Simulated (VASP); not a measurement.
# BeS (R3m) in VASP: a series of runs

The runs below take BeS through single point, with PBEsol.

All numbers are computed with VASP 6.6.1; they aren't measurements. Logs are shortened: lines on timing, memory, paths and dates and some standing lists are left out, and cuts for length are marked.

## 1. The cell of the first run

Symmetry: R3m, No. 160, trigonal system. The conventional cell has a = 3.371 Å, b = 3.371 Å, c = 8.528 Å, α = 90.00°, β = 90.00°, γ = 120.00°. Within 2.7 Å of Be (site symmetry 3m) lie 4 S at 2.07 to 2.13 Å. S (site symmetry 3m) has 4 Be at 2.07 to 2.13 Å within 2.7 Å.

## 2. Single point, PBEsol

Contents of INCAR:

```
ALGO = Normal
EDIFF = 1E-6
ENCUT = 600
GGA = PS
GGA_COMPAT = False
ISIF = 2
ISMEAR = 0
LASPH = True
LCHARG = False
LREAL = False
LWAVE = False
NBANDS = 11
NELM = 120
PREC = Accurate
SIGMA = 0.02
```

Contents of KPOINTS:

```
k-points
0
Gamma
  9 9 9
```

Contents of POSCAR:

```
BeS
1.0
    3.3713973126      0.0000000000      0.0000000000
   -1.6856986563      2.9197157189      0.0000000000
    1.6856986563     -0.9732385730      2.8425797931
Be S
1 1
Direct
    0.0000000000      0.0000000000      0.0000000000
    0.7500000000      0.2500000000      0.7500000000
```

Potentials or basis: VASP PAW PBE potentials, release 64 (Be, S).

The run is started by

```sh
$ cat potpaw_PBE.64/Be/POTCAR potpaw_PBE.64/S/POTCAR > POTCAR
$ mpirun -np 1 vasp_std > vasp.out
```

OUTCAR:

```text
EDIFF = 1E-6
   ENCUT = 600
   GGA = PS
   ISIF = 2
   ISMEAR = 0
   LASPH = True
   LREAL = False
   NELM = 120
   PREC = Accurate

 ion  position               nearest neighbor table
   1  0.000  0.000  0.000-   2 2.07   2 2.07   2 2.07   2 2.13
   2  0.750  0.250  0.750-   1 2.07   1 2.07   1 2.07   1 2.13

  LATTYP: Found a trigonal (rhomboedric) cell.
 ALAT       =     3.4451463191
 COS(alpha) =     0.5211775177

  Lattice vectors:

 A1 = (  -1.6856986563,  -0.9732385730,   2.8425797931)
 A2 = (   1.6856986563,  -0.9732385730,   2.8425797931)
 A3 = (   0.0000000000,   1.9464771459,   2.8425797931)

Analysis of symmetry for initial positions (statically):
=====================================================================
 Subroutine PRICEL returns:
 Original cell was already a primitive cell.

 Routine SETGRP: Setting up the symmetry group for a
 trigonal (rhombohedral) supercell.

 Subroutine GETGRP returns: Found  6 space group operations
 (whereof  6 operations were pure point group operations)
 out of a pool of 12 trial point group operations.

The static configuration has the point symmetry C_3v.

Analysis of symmetry for dynamics (positions and initial velocities):
=====================================================================
 Subroutine PRICEL returns:
 Original cell was already a primitive cell.

 Routine SETGRP: Setting up the symmetry group for a
 trigonal (rhombohedral) supercell.

 Subroutine GETGRP returns: Found  6 space group operations
 (whereof  6 operations were pure point group operations)
 out of a pool of 12 trial point group operations.

The dynamic configuration has the point symmetry C_3v.

 Subroutine INISYM returns: Found  6 space group operations
 (whereof  6 operations are pure point group operations),
 and found     1 'primitive' translations

----------------------------------------------------------------------------------------

                                     Primitive cell

  volume of cell :      27.9810

  direct lattice vectors                    reciprocal lattice vectors
     3.371397313  0.000000000  0.000000000     0.296612920  0.171249549 -0.117264372
    -1.685698656  2.919715719  0.000000000     0.000000000  0.342499098  0.117264372
     1.685698656 -0.973238573  2.842579793     0.000000000  0.000000000  0.351793115

  length of vectors
     3.371397313  3.371397313  3.445146319     0.362017354  0.362017355  0.351793115

  position of ions in fractional coordinates (direct lattice)
[... 81 lines left out ...]
   EDIFFG = 0.1E-04   stopping-criterion for IOM
   NSW    =      0    number of steps for IOM
   IBRION =     -1    ionic relax: 0-MD 1-quasi-New 2-CG
   NFREE  =      0    steps in history (QN), initial steepest desc. (CG)
   ISIF   =      2    stress and relaxation
   ISYM   =      2    0-nonsym 1-usesym 2-fastsym
   POTIM  = 0.5000    time-step for ionic-motion
   TEBEG  =    0.0;   TEEND  =   0.0 temperature during run
   PSTRESS=    0.0 pullay stress
   NELECT =       8.0000    total number of electrons
   NUPDOWN=      -1.0000    fix difference up-down
   EMIN   =  10.00;   EMAX   =-10.00  energy-range for DOS
   EFERMI =   0.00;   METHOD = LEGACY
   ISMEAR =     0;   SIGMA  =   0.02  broadening in eV -4-tet -1-fermi 0-gaus
   EFERMI_NEDOS =   21; number of points for ismear=-14 and -15
   IALGO  =     38    algorithm
   IMIX   =      4    mixing-type and parameters
     AMIX     =   0.40;   BMIX     =  1.00
     AMIX_MAG =   1.60;   BMIX_MAG =  1.00
  volume/ion in A,a.u.               =      13.99        94.41
  Fermi-wavevector in a.u.,A,eV,Ry     =   1.078492  2.038055 15.825561  1.163146
  Thomas-Fermi vector in A             =   2.214433
   LORBIT       =      0    0 simple, 1 ext, 2 COOP (PROOUT), +10 PAW based schemes
   GGA     = PS    functional components
   LHFCALC =     F    Hartree Fock is set to
   AEXX    =    0.0000 exact exchange contribution
   IVDW    =     0    specifies the selected vdW correction
   LEPSILON=     F    determine dielectric tensor
   LRPA    =     F    only Hartree local field effects (RPA)
 non-spin polarized calculation
 Gauss-broadening in eV      SIGMA  =   0.02
  energy-cutoff  :      600.00
  volume of cell :       27.98
 maximum number of plane-waves:       948
   NGX = 13   NGY = 13   NGZ = 13

 number of electron       8.0000000 magnetization

 Free energy of the ion-electron system (eV)
  ---------------------------------------------------
  ext. energy  EPLUGINS =         0.00000000
  ---------------------------------------------------
  free energy    TOTEN  =       -10.55090382 eV

  energy without entropy =      -10.55090382  energy(sigma->0) =      -10.55090382

 E-fermi :   4.5637     XC(G=0):  -9.9788

 val. band max:        4.3944530241   @ k =   0.0000   0.0000   0.0000
 cond. band min:       7.3193672952   @ k =  -0.4444   0.4444   0.0000
 fundamental gap:      2.9249142711
 Fermi energy:         4.5637022867

 k-point     1 :       0.0000    0.0000    0.0000
  band No.  band energies     occupation
      1      -9.5064      2.00000
      2       4.2426      2.00000
      3       4.3945      2.00000
      4       4.3945      2.00000
      5       9.4581      0.00000
      6      10.1067      0.00000
      7      10.1067      0.00000
      8      10.3930      0.00000
      9      17.1883      0.00000
     10      17.1883      0.00000
     11      19.1777      0.00000
[... 309 lines left out ...]
 k-point    24 :       0.4444    0.4444   -0.0000
  band No.  band energies     occupation
      1      -7.2306      2.00000
      2      -0.7278      2.00000
      3       1.2153      2.00000
      4       1.5920      2.00000
      5       7.6333      0.00000
      6       9.7336      0.00000
      7      16.4119      0.00000
      8      16.9693      0.00000
      9      18.7646      0.00000
     10      19.6471      0.00000
     11      21.0717      0.00000

 [... further k-points ...]
[... 5 lines left out ...]
  --------------------------------------------------------------------------------------
  -------------------------------------------------------------------------------------
  Total        0.6316626      0.6316626     -0.4807586      0.0000000      0.0000000      0.0000000
  in kB       36.1686712     36.1686712    -27.5279905      0.0000000      0.0000000      0.0000000
  external PRESSURE =      14.9364507 kB  Pullay stress =       0.0000000 kB

 VOLUME and BASIS-vectors are now :
 -----------------------------------------------------------------------------
  energy-cutoff  :      600.00
  volume of cell :       27.98
      direct lattice vectors                 reciprocal lattice vectors
     3.371397313  0.000000000  0.000000000     0.296612920  0.171249549 -0.117264372
    -1.685698656  2.919715719  0.000000000     0.000000000  0.342499098  0.117264372
     1.685698656 -0.973238573  2.842579793     0.000000000  0.000000000  0.351793115

 POSITION                                       TOTAL-FORCE (eV/Angst)
 -----------------------------------------------------------------------------------
      0.00000      0.00000      0.00000         0.000000     -0.000000      0.169504
      3.37140     -0.00000      2.13193        -0.000000      0.000000     -0.169504
 -----------------------------------------------------------------------------------
    total drift:                               -0.000000     -0.000000     -0.000038

  FREE ENERGIE OF THE ION-ELECTRON SYSTEM (eV)
  ---------------------------------------------------
  free  energy   TOTEN  =       -10.5509038191 eV

  energy  without entropy=      -10.5509038191  energy(sigma->0) =      -10.55090382
```

OSZICAR:

```text
N       E                     dE             d eps       ncg     rms          rms(c)
DAV:   1     0.233345000110E+02    0.23335E+02   -0.41794E+03  1870   0.700E+02
DAV:   2    -0.930578169489E+01   -0.32640E+02   -0.30996E+02  2405   0.127E+02
DAV:   3    -0.107418180244E+02   -0.14360E+01   -0.14335E+01  2482   0.265E+01
DAV:   4    -0.107501153928E+02   -0.82974E-02   -0.82956E-02  2274   0.230E+00
DAV:   5    -0.107501867333E+02   -0.71341E-04   -0.71340E-04  2427   0.214E-01    0.551E+00
DAV:   6    -0.106024719515E+02    0.14771E+00   -0.11240E-01  2186   0.158E+00    0.362E+00
DAV:   7    -0.105506060256E+02    0.51866E-01   -0.12044E-01  2324   0.174E+00    0.799E-01
DAV:   8    -0.105508545828E+02   -0.24856E-03   -0.60919E-03  2330   0.440E-01    0.162E-01
DAV:   9    -0.105508936531E+02   -0.39070E-04   -0.35270E-04  2303   0.125E-01    0.457E-02
DAV:  10    -0.105508976803E+02   -0.40272E-05   -0.24850E-05  2466   0.268E-02    0.128E-02
DAV:  11    -0.105509036914E+02   -0.60111E-05   -0.66551E-06  2156   0.169E-02    0.603E-03
DAV:  12    -0.105509038191E+02   -0.12768E-06   -0.98673E-08  1370   0.243E-03
   1 F= -.10550904E+02 E0= -.10550904E+02  d E =-.245174E-35
```

Wall time 25 s (1 thread of Intel Xeon Platinum 8375C at 2.90GHz (Ice Lake), shared host); peak memory 0.17 GiB.

What came out:

- Free energy: -10.5509 eV
- Pressure: 1.5 GPa
- Largest force: 0.170 eV/Å
- Band gap on the k mesh: 2.92 eV, indirect (least direct gap 5.06 eV)

Forces in eV/Å, atoms in the order of the input:
```
Be   0.000  0.000  0.170
S    0.000  0.000 -0.170
```

Stress tensor (GPa, compression positive):
```
 3.62  0.00  0.00
 0.00  3.62  0.00
 0.00  0.00 -2.75
```

Levels at points of the mesh, in eV from the valence-band top:
| k point | band 1 | band 2 | band 3 | band 4 | band 5 | band 6 | band 7 | band 8 | band 9 |
| --- | --- | --- | --- | --- | --- | --- | --- | --- | --- |
| (0.00, 0.00, 0.00) | -13.90 | -0.15 | 0.00 | 0.00 | 5.06 | 5.71 | 5.71 | 6.00 | 12.79 |

Caveat: the PAW data sets were made with another functional, which shifts forces and pressure a little. Expect the measured gap to be larger: semilocal functionals such as PBEsol lack the derivative discontinuity.

## 3. Single point, PBEsol

This run uses another cell than the first one, of 13.83 Å³/atom, 0.988 times its volume.

Contents of INCAR:

```
ALGO     = Normal         # electronic algorithm
EDIFF    = 1E-6           # SCF threshold, eV
ENCUT    = 600            # plane-wave cutoff, eV
GGA      = PS             # functional
GGA_COMPAT= F            
ISIF     = 2              # what is computed and relaxed
ISMEAR   = 0              # smearing method
LASPH    = T              # aspherical terms in the spheres
LCHARG   = F              # write CHGCAR
LREAL    = F              # projectors in reciprocal space
LWAVE    = F              # write WAVECAR
NBANDS   = 11             # bands
NELM     = 120            # most SCF steps
PREC     = Accurate       # precision mode
SIGMA    = 0.02           # smearing width, eV
```

KPOINTS is that of step 2.

Contents of POSCAR:

```
BeS
1.0
    3.3713973126      0.0000000000      0.0000000000
   -1.6856986563      2.9197157189      0.0000000000
    1.6856986563     -0.9732385730      2.8096136442
Be S
1 1
Direct
   -0.0008185596      0.0008185596      0.0024556787
    0.7508185596      0.2491814404      0.7475443213
```

Potentials or basis: VASP PAW PBE potentials, release 64 (Be, S).

The run is started by

```sh
$ cat potpaw_PBE.64/Be/POTCAR potpaw_PBE.64/S/POTCAR > POTCAR
$ mpirun -np 1 vasp_std > vasp.out
```

Run time: 27 s. Hardware: 1 thread of Intel Xeon Platinum 8375C at 2.90GHz (Ice Lake), shared host; peak memory 0.17 GiB.

Results (log left out):

| Item | Value |
| --- | --- |
| Free energy | -10.5548 eV |
| Pressure | 2.6 GPa |
| Largest force | 0.003 eV/Å |
| Band gap on the k mesh | 2.89 eV, indirect (least direct gap 5.28 eV) |

Forces on the atoms (eV/Å):
```
Be   0.000  0.000  0.003
S    0.000  0.000 -0.003
```

Stress tensor (GPa, compression positive):
```
3.77 0.00 0.00
0.00 3.77 0.00
0.00 0.00 0.20
```

Levels at points of the mesh, in eV from the valence-band top:
```tsv
k point	band 2	band 3	band 4	band 5	band 6	band 7
(0.00, 0.00, 0.00)	-0.18	0.00	0.00	5.28	5.63	5.63
```

Caveat: the PAW data sets were made with another functional, which shifts forces and pressure a little.
